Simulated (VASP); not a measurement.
Here is a VASP 6.6.1 calculation.

File INCAR:

```
PREC     = Accurate       # precision mode
ENCUT    = 400            # plane-wave cutoff, eV
EDIFF    = 1E-6           # SCF threshold, eV
ISMEAR   = 0              # smearing method
SIGMA    = 0.03           # smearing width, eV
LREAL    = False          # projectors in reciprocal space
LASPH    = True           # aspherical terms in the spheres
NELM     = 120            # most SCF steps
ALGO     = Normal         # electronic algorithm
ISIF     = 2              # what is computed and relaxed
LWAVE    = False          # write WAVECAR
LCHARG   = True           # write CHGCAR
LDIPOL   = True         
IDIPOL   = 3            
DIPOL    = 0.5 0.5 0.500
GGA      = PE             # functional
LELF     = True           # ELF
LVHAR    = True         
LVACPOTAV= True         
NBANDS   = 18             # bands
GGA_COMPAT= False        
NELMDL   = -8
```

KPOINTS

```
Automatic mesh
0
Gamma
  12 12 1
```

The input POSCAR:

```
PtSe2
1.0
    3.7300000000      0.0000000000      0.0000000000
   -1.8650000000      3.2302747561      0.0000000000
    0.0000000000      0.0000000000     16.6200000000
Se Pt
2 1
Direct
    0.3333330000      0.6666670000      0.4211793020
    0.6666670000      0.3333330000      0.5788206980
    0.0000000000      0.0000000000      0.5000000000
```

Potentials or basis: VASP PAW PBE potentials, release 64 (Se, Pt).

Command:

```bash
$ cat potpaw_PBE.64/Se/POTCAR potpaw_PBE.64/Pt/POTCAR > POTCAR
$ mpirun -np 1 vasp_std > vasp.out
```

Problem. Predict the band gap on the k mesh.

Solution. 1.40 eV (least direct gap 1.61 eV).

Problem. Predict the largest force.

Solution. 0.092 eV/Å.

Forces on the atoms (eV/Å):
```
Se   0.000  0.000 -0.092
Se   0.000  0.000  0.092
Pt   0.000  0.000  0.000
```

Caveat: spin-orbit coupling is left out, which moves the levels of the heavy elements.

Run time: the PBE single point behind this (3 atoms in its input) took 61 s (wall time) on one MPI rank of Intel Xeon 8481C. The host was shared with other jobs.
